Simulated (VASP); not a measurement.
# Cs2AgBiBr6 (Fm-3m) in VASP: a series of runs, part 2 of 2

VASP 6.6.1. The steps go on from the part before.

**3. Relaxation of cell and atoms, r2SCAN**

Input file POSCAR:

```
Cs2AgBiBr6
1.0
    0.0000000000      5.6161000000      5.6161000000
    5.6161000000      0.0000000000      5.6161000000
    5.6161000000      5.6161000000      0.0000000000
Bi Cs Ag Br
1 2 1 6
Direct
    0.0000000000      0.0000000000      0.0000000000
    0.7500000000      0.7500000000      0.7500000000
    0.2500000000      0.2500000000      0.2500000000
    0.5000000000      0.5000000000      0.5000000000
    0.7494500000      0.7494500000      0.2505500000
    0.2505500000      0.2505500000      0.7494500000
    0.7494500000      0.2505500000      0.2505500000
    0.7494500000      0.2505500000      0.7494500000
    0.2505500000      0.7494500000      0.7494500000
    0.2505500000      0.7494500000      0.2505500000
```

Input file INCAR.step1:

```
SYSTEM = Cs2AgBiBr6
PREC     = Accurate       ! precision mode
ENCUT    = 600            ! plane-wave cutoff, eV
ISMEAR   = -1             ! smearing method
SIGMA    = 0.05           ! smearing width, eV
LREAL    = .FALSE.        ! projectors in reciprocal space
LASPH    = .TRUE.         ! aspherical terms in the spheres
NELM     = 60             ! most SCF steps
GGA      = PE             ! functional
ALGO     = Normal         ! electronic algorithm
EDIFF    = 1E-4           ! SCF threshold, eV
LWAVE    = .TRUE.         ! write WAVECAR
LCHARG   = .FALSE.        ! write CHGCAR
KPAR     = 2
```

Input file INCAR.step2:

```
SYSTEM = Cs2AgBiBr6
PREC     = Accurate       ! precision mode
ENCUT    = 600            ! plane-wave cutoff, eV
EDIFF    = 1E-6           ! SCF threshold, eV
ISMEAR   = -1             ! smearing method
SIGMA    = 0.05           ! smearing width, eV
LREAL    = .FALSE.        ! projectors in reciprocal space
LASPH    = .TRUE.         ! aspherical terms in the spheres
NELM     = 60             ! most SCF steps
ALGO     = Normal         ! electronic algorithm
ISIF     = 3              ! what is computed and relaxed
LWAVE    = .FALSE.        ! write WAVECAR
LCHARG   = .FALSE.        ! write CHGCAR
METAGGA  = R2SCAN         ! meta-GGA
LMIXTAU  = .TRUE.       
IBRION   = 2              ! ionic algorithm
NSW      = 60             ! ionic steps
EDIFFG   = -0.01          ! ionic threshold
ISTART   = 1            
KPAR     = 2
```

Input file KPOINTS:

```
Automatic mesh
0
G
  4 4 4
  0 0 0
```

Potentials or basis: VASP PAW PBE potentials, release 64 (Bi_d, Cs_sv, Ag, Br).

Started as:

```bash
$ cat potpaw_PBE.64/Bi_d/POTCAR potpaw_PBE.64/Cs_sv/POTCAR potpaw_PBE.64/Ag/POTCAR potpaw_PBE.64/Br/POTCAR > POTCAR
$ cp INCAR.step1 INCAR
$ mpirun -np 2 vasp_std > vasp.out
$ cp INCAR.step2 INCAR
$ mpirun -np 2 vasp_std > vasp.out
```

OUTCAR:

```text
SYSTEM = Cs2AgBiBr6
   PREC = Accurate
   ENCUT = 600
   EDIFF = 1E-6
   ISMEAR = -1
   LREAL = .FALSE.
   LASPH = .TRUE.
   NELM = 60
   ISIF = 3
   METAGGA = R2SCAN
   IBRION = 2
   NSW = 60
   EDIFFG = -0.01
   ISTART = 1

 ion  position               nearest neighbor table
   1  0.000  0.000  0.000-   5 2.81   6 2.81   7 2.81   8 2.81   9 2.81  10 2.81
   2  0.750  0.750  0.750-
   3  0.250  0.250  0.250-
   4  0.500  0.500  0.500-   5 2.80   6 2.80   7 2.80   8 2.80   9 2.80  10 2.80
   5  0.749  0.749  0.251-   4 2.80   1 2.81
   6  0.251  0.251  0.749-   4 2.80   1 2.81
   7  0.749  0.251  0.251-   4 2.80   1 2.81
   8  0.749  0.251  0.749-   4 2.80   1 2.81
   9  0.251  0.749  0.749-   4 2.80   1 2.81
  10  0.251  0.749  0.251-   4 2.80   1 2.81

  LATTYP: Found a face centered cubic cell.
 ALAT       =    11.2322000000

  Lattice vectors:

 A1 = (   0.0000000000,   5.6161000000,   5.6161000000)
 A2 = (   5.6161000000,   0.0000000000,   5.6161000000)
 A3 = (   5.6161000000,   5.6161000000,   0.0000000000)

Analysis of symmetry for initial positions (statically):
=====================================================================
 Subroutine PRICEL returns:
 Original cell was already a primitive cell.

 Routine SETGRP: Setting up the symmetry group for a
 face centered cubic supercell.

 Subroutine GETGRP returns: Found 48 space group operations
 (whereof 48 operations were pure point group operations)
 out of a pool of 48 trial point group operations.

The static configuration has the point symmetry O_h .

Analysis of symmetry for dynamics (positions and initial velocities):
=====================================================================
 Subroutine PRICEL returns:
 Original cell was already a primitive cell.

 Routine SETGRP: Setting up the symmetry group for a
 face centered cubic supercell.

 Subroutine GETGRP returns: Found 48 space group operations
 (whereof 48 operations were pure point group operations)
 out of a pool of 48 trial point group operations.

The dynamic configuration has the point symmetry O_h .

 Subroutine INISYM returns: Found 48 space group operations
 (whereof 48 operations are pure point group operations),
 and found     1 'primitive' translations

----------------------------------------------------------------------------------------

                                     Primitive cell

  volume of cell :     354.2701

  direct lattice vectors                    reciprocal lattice vectors
     0.000000000  5.616100000  5.616100000    -0.089029754  0.089029754  0.089029754
     5.616100000  0.000000000  5.616100000     0.089029754 -0.089029754  0.089029754
     5.616100000  5.616100000  0.000000000     0.089029754  0.089029754 -0.089029754

  length of vectors
     7.942364788  7.942364788  7.942364788     0.154204057  0.154204057  0.154204057

  position of ions in fractional coordinates (direct lattice)
     0.000000000  0.000000000  0.000000000
     0.750000000  0.750000000  0.750000000
     0.250000000  0.250000000  0.250000000
     0.500000000  0.500000000  0.500000000
     0.749450000  0.749450000  0.250550000
     0.250550000  0.250550000  0.749450000
     0.749450000  0.250550000  0.250550000
     0.749450000  0.250550000  0.749450000
     0.250550000  0.749450000  0.749450000
     0.250550000  0.749450000  0.250550000

  ion indices of the primitive-cell ions
   primitive index   ion index
                 1           1
                 2           2
                 3           3
                 4           4
                 5           5
                 6           6
                 7           7
                 8           8
                 9           9
                10          10

----------------------------------------------------------------------------------------

 KPOINTS: Automatic mesh

Automatic generation of k-mesh.
 Grid dimensions read from file:
 generate k-points for:    4    4    4

 Generating k-lattice:

  Cartesian coordinates                     Fractional coordinates (reciprocal lattice)
    -0.022257438  0.022257438  0.022257438     0.250000000  0.000000000  0.000000000
     0.022257438 -0.022257438  0.022257438     0.000000000  0.250000000  0.000000000
     0.022257438  0.022257438 -0.022257438     0.000000000  0.000000000  0.250000000

  Length of vectors
     0.038551014  0.038551014  0.038551014

  Shift w.r.t. Gamma in fractional coordinates (k-lattice)
     0.000000000  0.000000000  0.000000000

 Subroutine IBZKPT returns following result:
 ===========================================

 Found      8 irreducible k-points:

 Following reciprocal coordinates:
            Coordinates               Weight
  0.000000  0.000000  0.000000      1.000000
  0.250000  0.000000  0.000000      8.000000
  0.500000  0.000000  0.000000      4.000000
  0.250000  0.250000  0.000000      6.000000
  0.500000  0.250000  0.000000     24.000000
 -0.250000  0.250000  0.000000     12.000000
  0.500000  0.500000  0.000000      3.000000
 -0.250000  0.500000  0.250000      6.000000
   k-points           NKPTS =      8   k-points in BZ     NKDIM =      8   number of bands    NBANDS=     51
   number of dos      NEDOS =    301   number of ions     NIONS =     10
   total plane-waves  NPLWV = 262144
   dimension x,y,z NGX =    64 NGY =   64 NGZ =   64
   dimension x,y,z NGXF=   128 NGYF=  128 NGZF=  128
   ions per type =               1   2   1   6
   NGX,Y,Z   is equivalent  to a cutoff of  13.40, 13.40, 13.40 a.u.
   NGXF,Y,Z  is equivalent  to a cutoff of  26.79, 26.79, 26.79 a.u.
 SYSTEM =  Cs2AgBiBr6
   PREC   = accura    normal or accurate (medium, high low for compatibility)
   ISTART =      1    job   : 0-new  1-cont  2-samecut
   ICHARG =      0    charge: 1-file 2-atom 10-const
   ISPIN  =      1    spin polarized calculation?
   LNONCOLLINEAR =      F non collinear calculations
   LSORBIT =      F    spin-orbit coupling
   LASPH  =      T    aspherical Exc in radial PAW
   ENCUT  =  600.0 eV  44.10 Ry    6.64 a.u.  15.86 15.86 15.86*2*pi/ulx,y,z
   NELM   =     60;   NELMIN=  2; NELMDL=  0     # of ELM steps
   EDIFF  = 0.1E-05   stopping-criterion for ELM
   LREAL  =      F    real-space projection
   EDIFFG = -.1E-01   stopping-criterion for IOM
   NSW    =     60    number of steps for IOM
   IBRION =      2    ionic relax: 0-MD 1-quasi-New 2-CG
   NFREE  =      1    steps in history (QN), initial steepest desc. (CG)
   ISIF   =      3    stress and relaxation
   ISYM   =      2    0-nonsym 1-usesym 2-fastsym
   POTIM  = 0.5000    time-step for ionic-motion
   TEBEG  =    0.0;   TEEND  =   0.0 temperature during run
   PSTRESS=    0.0 pullay stress
   NELECT =      86.0000    total number of electrons
   NUPDOWN=      -1.0000    fix difference up-down
   EMIN   =  10.00;   EMAX   =-10.00  energy-range for DOS
   EFERMI =   0.00;   METHOD = LEGACY
   ISMEAR =    -1;   SIGMA  =   0.05  broadening in eV -4-tet -1-fermi 0-gaus
   EFERMI_NEDOS =   21; number of points for ismear=-14 and -15
   IALGO  =     38    algorithm
   IMIX   =      4    mixing-type and parameters
     AMIX     =   0.40;   BMIX     =  1.00
     AMIX_MAG =   1.60;   BMIX_MAG =  1.00
  volume/ion in A,a.u.               =      35.43       239.07
  Fermi-wavevector in a.u.,A,eV,Ry     =   1.021244  1.929871 14.190049  1.042939
  Thomas-Fermi vector in A             =   2.154858
   LORBIT       =      0    0 simple, 1 ext, 2 COOP (PROOUT), +10 PAW based schemes
   METAGGA = R2SCAN    functional components
   LHFCALC =     F    Hartree Fock is set to
   AEXX    =    0.0000 exact exchange contribution
   IVDW    =     0    specifies the selected vdW correction
   LEPSILON=     F    determine dielectric tensor
   LRPA    =     F    only Hartree local field effects (RPA)
 conjugate gradient relaxation of ions
 non-spin polarized calculation
  energy-cutoff  :      600.00
  volume of cell :      354.27
 maximum number of plane-waves:     11858
   NGX = 31   NGY = 31   NGZ = 31

--------------------------------------- Ionic step        1  -------------------------------------------

 number of electron      85.9999996 magnetization

 Free energy of the ion-electron system (eV)
  ---------------------------------------------------
  ext. energy  EPLUGINS =         0.00000000
  ---------------------------------------------------
  free energy    TOTEN  =      -222.48325895 eV

  energy without entropy =     -222.48325894  energy(sigma->0) =     -222.48325895

------------------------ aborting loop because EDIFF is reached ----------------------------------------

  FORCE on cell =-STRESS in cart. coord.  units (eV):
  Direction    XX          YY          ZZ          XY          YZ          ZX
  --------------------------------------------------------------------------------------
  -------------------------------------------------------------------------------------
  Total        2.2548281      2.2548281      2.2548281     -0.0000000      0.0000000     -0.0000000
  in kB       10.1974018     10.1974018     10.1974018     -0.0000000      0.0000000     -0.0000000
  external PRESSURE =      10.1974018 kB  Pullay stress =       0.0000000 kB
[... 163 lines left out ...]
--------------------------------------- Ionic step        5  -------------------------------------------

 number of electron      86.0000002 magnetization

 Free energy of the ion-electron system (eV)
  ---------------------------------------------------
  ext. energy  EPLUGINS =         0.00000000
  ---------------------------------------------------
  free energy    TOTEN  =      -222.52719835 eV

  energy without entropy =     -222.52719834  energy(sigma->0) =     -222.52719835

 E-fermi :   1.6941     XC(G=0):  -8.4606

 val. band max:        0.8686284349   @ k =   0.5000   0.5000   0.0000
 cond. band min:       2.5223731014   @ k =   0.5000   0.0000   0.0000
 fundamental gap:      1.6537446665
 Fermi energy:         1.6941096911

 k-point     1 :       0.0000    0.0000    0.0000
  band No.  band energies     occupation
      1     -22.9651      2.00000
      2     -22.9651      2.00000
      3     -22.9270      2.00000
      4     -22.9270      2.00000
      5     -22.9270      2.00000
      6     -20.4673      2.00000
[... 458 lines left out ...]
  FREE ENERGIE OF THE ION-ELECTRON SYSTEM (eV)
  ---------------------------------------------------
  free  energy   TOTEN  =      -222.5271983549 eV

  energy  without entropy=     -222.5271983406  energy(sigma->0) =     -222.52719835

 reached required accuracy - stopping structural energy minimisation
```

Run time: 20 min. Hardware: 2 MPI ranks of AMD EPYC 9R45 (Zen 5), shared host; peak memory 0.83 GiB.

Results:

```
Free energy                           : -222.5272 eV
Relaxed volume                        : 36.49 Å³/atom
Relaxed cell                          : a = 8.021 Å, b = 8.021 Å, c = 8.021 Å, α = 60.00°, β = 60.00°, γ = 60.00°
Space group after relaxing (to 0.1 Å) : Fm-3m (No. 225)
Energy gained by relaxing             : 4.4 meV/atom
Ionic steps                           : 5
Pressure after relaxing               : 0.0 GPa
Band gap on the k mesh                : 1.65 eV (least direct gap 2.79 eV)
```

Step by step:
```tsv
step	energy change (eV)	largest force (eV/Å)	pressure (GPa)	volume (Å³)
1	0.0000	0.2478	1.02	354.27
2	-0.0435	0.0226	-0.05	365.96
3	-0.0436	0.0275	-0.03	365.67
4	-0.0438	0.0179	-0.02	365.39
5	-0.0439	0.0005	0.00	364.89
```

Final structure:
```cif
data_structure
_symmetry_space_group_name_H-M 'P 1'
_symmetry_Int_Tables_number 1
_cell_length_a 8.0209
_cell_length_b 8.0209
_cell_length_c 8.0209
_cell_angle_alpha 60.000
_cell_angle_beta 60.000
_cell_angle_gamma 60.000
_cell_volume 364.89
loop_
_atom_site_label
_atom_site_type_symbol
_atom_site_fract_x
_atom_site_fract_y
_atom_site_fract_z
_atom_site_occupancy
Bi1 Bi 0.00000 0.00000 0.00000 1
Cs1 Cs 0.75000 0.75000 0.75000 1
Cs2 Cs 0.25000 0.25000 0.25000 1
Ag1 Ag 0.50000 0.50000 0.50000 1
Br1 Br 0.74808 0.74808 0.25192 1
Br2 Br 0.25192 0.25192 0.74808 1
Br3 Br 0.74808 0.25192 0.25192 1
Br4 Br 0.74808 0.25192 0.74808 1
Br5 Br 0.25192 0.74808 0.74808 1
Br6 Br 0.25192 0.74808 0.25192 1
```

Levels at points of the mesh, in eV from the valence-band top:
| k point | band 40 | band 41 | band 42 | band 43 | band 44 | band 45 | band 46 | band 47 |
| --- | --- | --- | --- | --- | --- | --- | --- | --- |
| (0.00, 0.00, 0.00) | -1.25 | -1.25 | -0.65 | -0.65 | 2.63 | 2.63 | 2.63 | 4.21 |
| (0.50, 0.00, 0.00) | -1.55 | -1.40 | -1.24 | -1.24 | 1.65 | 3.89 | 3.89 | 5.54 |
| (0.50, 0.50, 0.00) | -1.55 | -1.26 | -0.65 | 0.00 | 3.08 | 3.08 | 3.40 | 4.93 |

Caveat: the PAW data sets were made with another functional, which shifts forces and pressure a little; spin-orbit coupling is left out, which moves the levels of the heavy elements. r2SCAN opens gaps a little over a GGA but as a rule still falls short of measured ones.
